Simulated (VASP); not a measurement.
# SiC (Cm) in VASP: a series of runs, part 2 of 3

VASP 6.6.1.

## 3. Single point, PBE (the part above a cut slid along it)

The input, INCAR:

```
PREC = Accurate ; ENCUT = 520
EDIFF = 1E-7 ; ISMEAR = 0
SIGMA = 0.05 ; LREAL = False
LASPH = True ; NELM = 80
ALGO = Normal ; ISIF = 2
LWAVE = False ; LCHARG = False
GGA = PE ; NBANDS = 26
```

The input, KPOINTS:

```
Automatic mesh
0
Gamma
  10 10 3
```

The input, POSCAR:

```
SiC
1.0
   -3.0759982064      0.0000000000      0.0000000000
   -1.5379991032     -2.6638925888      0.0000000000
   -1.9226526789     -1.1100440417     10.0960000000
Si C
4 4
Direct
    0.0609157083      0.0609157083      0.6537500000
    0.2692657083      0.2692657083      0.1537500000
    0.2900740417      0.2900740417      0.9037500000
    0.4984240417      0.4984240417      0.4037500000
   -0.0192990417     -0.0192990417      0.8462500000
    0.1890509583      0.1890509583      0.3462500000
    0.6265592917      0.6265592917      0.0962500000
    0.4182092917      0.4182092917      0.5962500000
```

Potentials or basis: VASP PAW PBE potentials, release 64 (Si, C).

Run with:

```bash
$ cat potpaw_PBE.64/Si/POTCAR potpaw_PBE.64/C/POTCAR > POTCAR
$ mpirun -np 1 vasp_std > vasp.out
```

OUTCAR:

```text
PREC = Accurate
   ENCUT = 520
   EDIFF = 1E-7
   ISMEAR = 0
   LREAL = False
   LASPH = True
   NELM = 80
   ISIF = 2
   GGA = PE

 ion  position               nearest neighbor table
   1  0.061  0.061  0.654-   8 1.87   8 1.87   8 1.87   5 1.94   3 3.09   4 3.09   4 3.09   3 3.09
                             3 3.09   4 3.09
   2  0.269  0.269  0.154-   7 1.87   7 1.87   7 1.87   6 1.94   3 2.56   4 3.09   4 3.09   4 3.09

   3  0.290  0.290  0.904-   5 1.87   5 1.87   5 1.87   7 2.52   7 2.52   2 2.56   1 3.09   1 3.09
                             1 3.09
   4  0.498  0.498  0.404-   6 1.87   6 1.87   6 1.87   8 1.94   2 3.09   1 3.09   1 3.09   2 3.09
                             2 3.09   1 3.09
   5  0.981  0.981  0.846-   3 1.87   3 1.87   3 1.87   1 1.94
   6  0.189  0.189  0.346-   4 1.87   4 1.87   4 1.87   2 1.94
   7  0.627  0.627  0.096-   2 1.87   2 1.87   2 1.87   3 2.52   3 2.52
   8  0.418  0.418  0.596-   1 1.87   1 1.87   1 1.87   4 1.94

  LATTYP: Found a base centered monoclinic cell.
 ALAT       =     5.3277851775
 B/A-ratio  =     0.5773502692
 C/A-ratio  =     1.9402461480
 COS(beta)  =    -0.2147665648

  Lattice vectors:

 A1 = (   3.0759982064,   0.0000000000,   0.0000000000)
 A2 = (   1.5379991032,   2.6638925888,   0.0000000000)
 A3 = (  -1.9226526789,  -1.1100440417,  10.0960000000)

Analysis of symmetry for initial positions (statically):
=====================================================================
 Subroutine PRICEL returns:
 Original cell was already a primitive cell.

 Routine SETGRP: Setting up the symmetry group for a
 base centered monoclinic supercell.

 Subroutine GETGRP returns: Found  2 space group operations
 (whereof  2 operations were pure point group operations)
 out of a pool of  4 trial point group operations.

The static configuration has the point symmetry C_1h.

Analysis of symmetry for dynamics (positions and initial velocities):
=====================================================================
 Subroutine PRICEL returns:
 Original cell was already a primitive cell.

 Routine SETGRP: Setting up the symmetry group for a
 base centered monoclinic supercell.

 Subroutine GETGRP returns: Found  2 space group operations
 (whereof  2 operations were pure point group operations)
 out of a pool of  4 trial point group operations.

The dynamic configuration has the point symmetry C_1h.

 Subroutine INISYM returns: Found  2 space group operations
 (whereof  2 operations are pure point group operations),
 and found     1 'primitive' translations

----------------------------------------------------------------------------------------

                                     Primitive cell

  volume of cell :      82.7279

  direct lattice vectors                    reciprocal lattice vectors
    -3.075998206  0.000000000  0.000000000    -0.325097719  0.187695255 -0.041273772
[... 40 lines left out ...]
     0.000000000  0.000000000  0.033016376     0.000000000  0.000000000  0.333333333

  Length of vectors
     0.037765270  0.037765270  0.033016376

  Shift w.r.t. Gamma in fractional coordinates (k-lattice)
     0.000000000  0.000000000  0.000000000

 Subroutine IBZKPT returns following result:
 ===========================================

 Found     86 irreducible k-points:

 Following reciprocal coordinates:
            Coordinates               Weight
  0.000000  0.000000  0.000000      1.000000
  0.100000  0.000000  0.000000      4.000000
  0.200000  0.000000  0.000000      4.000000
  0.300000  0.000000 -0.000000      4.000000
  0.400000  0.000000  0.000000      4.000000
  0.500000  0.000000 -0.000000      2.000000
[... 16 lines left out ...]
  0.300000  0.300000 -0.000000      2.000000
  0.400000  0.300000  0.000000      4.000000
 [... further k-points ...]
   k-points           NKPTS =     86   k-points in BZ     NKDIM =     86   number of bands    NBANDS=     26
   number of dos      NEDOS =    301   number of ions     NIONS =      8
   total plane-waves  NPLWV =  46080
   dimension x,y,z NGX =    24 NGY =   24 NGZ =   80
   dimension x,y,z NGXF=    48 NGYF=   48 NGZF=  160
   ions per type =               4   4
   NGX,Y,Z   is equivalent  to a cutoff of  12.97, 12.97, 12.87 a.u.
   NGXF,Y,Z  is equivalent  to a cutoff of  25.94, 25.94, 25.73 a.u.
 SYSTEM =  unknown system
   PREC   = accura    normal or accurate (medium, high low for compatibility)
   ISTART =      0    job   : 0-new  1-cont  2-samecut
   ICHARG =      2    charge: 1-file 2-atom 10-const
   ISPIN  =      1    spin polarized calculation?
   LNONCOLLINEAR =      F non collinear calculations
   LSORBIT =      F    spin-orbit coupling
   LASPH  =      T    aspherical Exc in radial PAW
   ENCUT  =  520.0 eV  38.22 Ry    6.18 a.u.   5.72  5.72 19.22*2*pi/ulx,y,z
   NELM   =     80;   NELMIN=  2; NELMDL= -5     # of ELM steps
   EDIFF  = 0.1E-06   stopping-criterion for ELM
   LREAL  =      F    real-space projection
   EDIFFG = 0.1E-05   stopping-criterion for IOM
   NSW    =      0    number of steps for IOM
   IBRION =     -1    ionic relax: 0-MD 1-quasi-New 2-CG
   NFREE  =      0    steps in history (QN), initial steepest desc. (CG)
   ISIF   =      2    stress and relaxation
   ISYM   =      2    0-nonsym 1-usesym 2-fastsym
   POTIM  = 0.5000    time-step for ionic-motion
   TEBEG  =    0.0;   TEEND  =   0.0 temperature during run
   PSTRESS=    0.0 pullay stress
   NELECT =      32.0000    total number of electrons
   NUPDOWN=      -1.0000    fix difference up-down
   EMIN   =  10.00;   EMAX   =-10.00  energy-range for DOS
   EFERMI =   0.00;   METHOD = LEGACY
   ISMEAR =     0;   SIGMA  =   0.05  broadening in eV -4-tet -1-fermi 0-gaus
   EFERMI_NEDOS =   21; number of points for ismear=-14 and -15
   IALGO  =     38    algorithm
   IMIX   =      4    mixing-type and parameters
     AMIX     =   0.40;   BMIX     =  1.00
     AMIX_MAG =   1.60;   BMIX_MAG =  1.00
  volume/ion in A,a.u.               =      10.34        69.78
  Fermi-wavevector in a.u.,A,eV,Ry     =   1.192818  2.254099 19.358564  1.422814
  Thomas-Fermi vector in A             =   2.328847
   LORBIT       =      0    0 simple, 1 ext, 2 COOP (PROOUT), +10 PAW based schemes
   GGA     = PE    functional components
   LHFCALC =     F    Hartree Fock is set to
   AEXX    =    0.0000 exact exchange contribution
   IVDW    =     0    specifies the selected vdW correction
   LEPSILON=     F    determine dielectric tensor
   LRPA    =     F    only Hartree local field effects (RPA)
 non-spin polarized calculation
 Gauss-broadening in eV      SIGMA  =   0.05
  energy-cutoff  :      520.00
  volume of cell :       82.73
 maximum number of plane-waves:      2245
   NGX = 11   NGY = 11   NGZ = 39

 number of electron      31.9999998 magnetization

 Free energy of the ion-electron system (eV)
  ---------------------------------------------------
  ext. energy  EPLUGINS =         0.00000000
  ---------------------------------------------------
  free energy    TOTEN  =       -58.23509247 eV

  energy without entropy =      -58.23509220  energy(sigma->0) =      -58.23509233

 E-fermi :   8.8504     XC(G=0): -11.3922

 val. band max:        8.7079822660   @ k =   0.1000   0.0000   0.0000
 cond. band min:       8.9850280750   @ k =   0.5000   0.0000  -0.0000
 fundamental gap:      0.2770458090
 Fermi energy:         8.8503756755

 k-point     1 :       0.0000    0.0000    0.0000
  band No.  band energies     occupation
      1      -7.2965      2.00000
      2      -6.1410      2.00000
      3      -6.0691      2.00000
      4      -3.8121      2.00000
      5      -0.1688      2.00000
      6       3.9009      2.00000
[... 685 lines left out ...]
     25      16.8607      0.00000
     26      17.3272      0.00000

 [... further k-points ...]
[... 5 lines left out ...]
  --------------------------------------------------------------------------------------
  -------------------------------------------------------------------------------------
  Total        1.4000961     -0.5003492      2.3859166      1.6458339      0.2896819      0.5017436
  in kB       27.1154167     -9.6901761     46.2076317     31.8745784      5.6102185      9.7171819
  external PRESSURE =      21.2109575 kB  Pullay stress =       0.0000000 kB

 VOLUME and BASIS-vectors are now :
 -----------------------------------------------------------------------------
  energy-cutoff  :      520.00
  volume of cell :       82.73
      direct lattice vectors                 reciprocal lattice vectors
    -3.075998206  0.000000000  0.000000000    -0.325097719  0.187695255 -0.041273772
    -1.537999103 -2.663892589  0.000000000     0.000000000 -0.375390511 -0.041273772
    -1.922652679 -1.110044042 10.096000000     0.000000000  0.000000000  0.099049128

 POSITION                                       TOTAL-FORCE (eV/Angst)
 -----------------------------------------------------------------------------------
     -1.53800     -0.88796      6.60026        -0.125963     -0.072725      0.620078
     -1.53800     -0.88796      1.55226        -0.297630     -0.171837      0.987228
     -3.07600     -1.77593      9.12426         0.607144      0.350535      0.299387
     -3.07600     -1.77593      4.07626        -0.022461     -0.012968      0.541686
     -6.15200     -3.55186      8.54374        -0.356862     -0.206034     -0.960588
     -1.53800     -0.88796      3.49574         0.035231      0.020341     -0.458224
     -3.07600     -1.77593      0.97174         0.180211      0.104045     -0.375104
     -3.07600     -1.77593      6.01974        -0.019671     -0.011357     -0.654462
 -----------------------------------------------------------------------------------
    total drift:                                0.000011      0.000006      0.000227

  FREE ENERGIE OF THE ION-ELECTRON SYSTEM (eV)
  ---------------------------------------------------
  free  energy   TOTEN  =       -58.2350924718 eV

  energy  without entropy=      -58.2350921975  energy(sigma->0) =      -58.23509233
```

Run time: 2.5 min. Hardware: 1 thread of AMD EPYC 9755, shared host; peak memory 0.25 GiB.

Results:

| Item | Value |
| --- | --- |
| Free energy | -58.2351 eV |
| Pressure | 2.1 GPa |
| Largest force | 1.045 eV/Å |
| Band gap on the k mesh | 0.28 eV (least direct gap 1.09 eV) |

Forces in eV/Å, atoms in the order of the input:
```
Si  -0.126 -0.073  0.620
Si  -0.298 -0.172  0.987
Si   0.607  0.351  0.299
Si  -0.022 -0.013  0.542
C   -0.357 -0.206 -0.961
C    0.035  0.020 -0.458
C    0.180  0.104 -0.375
C   -0.020 -0.011 -0.654
```

Stress tensor (GPa, compression positive):
```
 2.71  3.19  0.97
 3.19 -0.97  0.56
 0.97  0.56  4.62
```

Caveat: the cell differs from its parent crystal (the part above a cut slid along it); the stress differs along the axes, from -1 to 5 GPa; semilocal functionals underestimate gaps, and a narrow one can read as zero; forces of over 1 eV/Å act on the atoms, so gaps and moduli don't describe the material at rest. A k mesh can miss the band edges.

## 4. Single point, PBE (the part above a cut slid along it)

The input, INCAR:

```
PREC = Accurate
ENCUT = 520
EDIFF = 1E-6
ISMEAR = 0
SIGMA = 0.05
LREAL = F
LASPH = T
NELM = 100
ALGO = Normal
ISIF = 2
LWAVE = F
LCHARG = F
GGA = PE
NBANDS = 26
```

KPOINTS is that of step 3.

The input, POSCAR:

```
SiC
1.0
   -3.0759982064      0.0000000000      0.0000000000
   -1.5379991032     -2.6638925888      0.0000000000
   -2.6913446307     -1.5538485470     10.0960000000
Si C
4 4
Direct
   -0.0479990417     -0.0479990417      0.6537500000
    0.2436509583      0.2436509583      0.1537500000
    0.1395092917      0.1395092917      0.9037500000
    0.4311592917      0.4311592917      0.4037500000
   -0.1602842917     -0.1602842917      0.8462500000
    0.1313657083      0.1313657083      0.3462500000
    0.6105240417      0.6105240417      0.0962500000
    0.3188740417      0.3188740417      0.5962500000
```

Run with:

```bash
$ cat potpaw_PBE.64/Si/POTCAR potpaw_PBE.64/C/POTCAR > POTCAR
$ mpirun -np 1 vasp_std > vasp.out
```

It took 2.3 min on 1 thread of AMD EPYC 9755, shared host; peak memory 0.25 GiB.

The run converged. Its results:

```yaml
Free_energy: -57.6164 eV
Pressure: 3.5 GPa
Largest_force: 1.879 eV/Å
Band_gap_on_the_k_mesh: 0.12 eV (least direct gap 0.57 eV)
```

Forces on the atoms (eV/Å):
```
Si  -0.224 -0.129  0.244
Si  -0.231 -0.133  0.749
Si  -0.308 -0.178  0.624
Si  -0.022 -0.013  0.464
C   -0.522 -0.301 -1.779
C    0.116  0.067 -0.377
C    1.232  0.711  0.628
C   -0.041 -0.024 -0.552
```

Stress tensor (GPa, compression positive):
```
 2.13  3.20  7.08
 3.20 -1.56  4.09
 7.08  4.09 10.06
```

Levels at points of the mesh, in eV from the valence-band top:
```csv
k point,band 13,band 14,band 15,band 16,band 17,band 18,band 19,band 20
"(0.00, 0.00, 0.00)",-1.11,-0.93,-0.88,-0.08,3.60,4.39,5.07,5.54
"(0.50, 0.00, 0.00)",-3.20,-3.01,-2.15,-0.45,0.12,1.72,2.61,3.11
"(0.50, 0.50, 0.00)",-3.23,-2.93,-2.06,-1.72,1.12,1.77,2.51,3.29
```

Caveat: the cell differs from its parent crystal (the part above a cut slid along it); the stress differs along the axes, from -2 to 10 GPa; semilocal functionals underestimate gaps, and a narrow one can read as zero; forces of over 1 eV/Å act on the atoms, so gaps and moduli don't describe the material at rest.

## 5. Single point, PBE (the part above a cut slid along it)

Changes to INCAR since step 4:

```diff
@@ -7,3 +7,3 @@
 LASPH = T
-NELM = 100
+NELM = 80
 ALGO = Normal
```

The input, KPOINTS:

```
regular mesh
0
Gamma
  10 10 3
```

The input, POSCAR:

```
SiC
1.0
   -3.0759982064      0.0000000000      0.0000000000
   -1.5379991032     -2.6638925888      0.0000000000
   -3.4604979822     -1.9979194416     10.0960000000
Si C
4 4
Direct
   -0.1569791667     -0.1569791667      0.6537500000
    0.2180208333      0.2180208333      0.1537500000
   -0.0111458333     -0.0111458333      0.9037500000
    0.3638541667      0.3638541667      0.4037500000
   -0.3013541667     -0.3013541667      0.8462500000
    0.0736458333      0.0736458333      0.3462500000
    0.5944791667      0.5944791667      0.0962500000
    0.2194791667      0.2194791667      0.5962500000
```

Run with:

```bash
$ cat potpaw_PBE.64/Si/POTCAR potpaw_PBE.64/C/POTCAR > POTCAR
$ mpirun -np 1 vasp_std > vasp.out
```

Wall time 2.4 min (1 thread of AMD EPYC 9755, shared host); peak memory 0.25 GiB.

The run converged. Its results:

```yaml
Free_energy: -57.8299 eV
Pressure: 3.7 GPa
Largest_force: 2.350 eV/Å
Band_gap_on_the_k_mesh: 0.48 eV (least direct gap 1.14 eV)
```

Forces in eV/Å, atoms in the order of the input:
```
Si   0.244  0.141  0.282
Si   0.143  0.082  0.793
Si   1.221  0.705  0.603
Si  -0.003 -0.002  0.502
C    0.543  0.313 -1.630
C   -0.174 -0.101 -0.424
C   -1.997 -1.153  0.450
C    0.025  0.014 -0.576
```

Stress tensor (GPa, compression positive):
```
 -0.16  -1.74 -11.12
 -1.74   1.85  -6.42
-11.12  -6.42   9.28
```

Levels at points of the mesh, in eV from the valence-band top:
```tsv
k point	band 14	band 15	band 16	band 17	band 18	band 19
(0.00, 0.00, 0.00)	-0.90	-0.84	0.00	3.81	4.45	5.14
(0.50, 0.00, 0.00)	-2.91	-2.11	-1.24	1.25	1.64	2.61
(0.50, 0.50, 0.00)	-2.98	-1.99	-0.66	0.48	1.66	2.68
```

Caveat: the cell differs from its parent crystal (the part above a cut slid along it); the stress differs along the axes, from -0 to 9 GPa; semilocal functionals underestimate gaps, and a narrow one can read as zero; forces of over 1 eV/Å act on the atoms, so gaps and moduli don't describe the material at rest. A k mesh can miss the band edges.

[end of part 2 of 3]
